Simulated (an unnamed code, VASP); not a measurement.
One calculation of Ca, two programs

```
CELL_PARAMETERS angstrom
0.00000 2.61432 2.61432
2.61432 0.00000 2.61432
2.61432 2.61432 0.00000
ATOMIC_POSITIONS crystal
Ca 0.00000 0.00000 0.00000
```

Alike in both runs: task single point; functional LDA; k mesh 14 × 14 × 14; occupations gaussian, width 0.1 eV; no spin polarisation.

```csv
,VASP,unnamed code
version,VASP 6.6.1,unnamed code
potentials or method,"VASP PAW LDA potentials, release 64 (Ca_sv), cutoff 520 eV","scalar-relativistic, plane waves, PAW"
valence electrons in the cell,10,10
```

```tsv
	VASP	unnamed code	unnamed code less VASP
gap on the k mesh at the Fermi level (eV)	none	none	-
pressure (GPa)	1.3	1.3	-0.01
```

LDA's correlation is that of Perdew and Zunger in VASP and of Perdew and Wang (1992) in the unnamed code. A gap of «none» marks a metal or a gap that the smearing closes.

Time and hardware:

|  | VASP | unnamed code |
| --- | --- | --- |
| wall time | not given | 0.67 s |
| run on | 1 core | 4 threads |
| processor | Intel Xeon Platinum 8559C (Emerald Rapids) | Arm Neoverse V2 |
| launch command | `mpirun -np 1 vasp_std > vasp.out` | `dft run input.yaml --threads 4 --pin off --max-ram 10240MiB --backend cpu --events-out ev --progress --plain --runs-dir out` |

Each time is that of a single run on a host shared with other jobs, which can slow it. A time includes anything else that the run computed. The unnamed code was a development build.
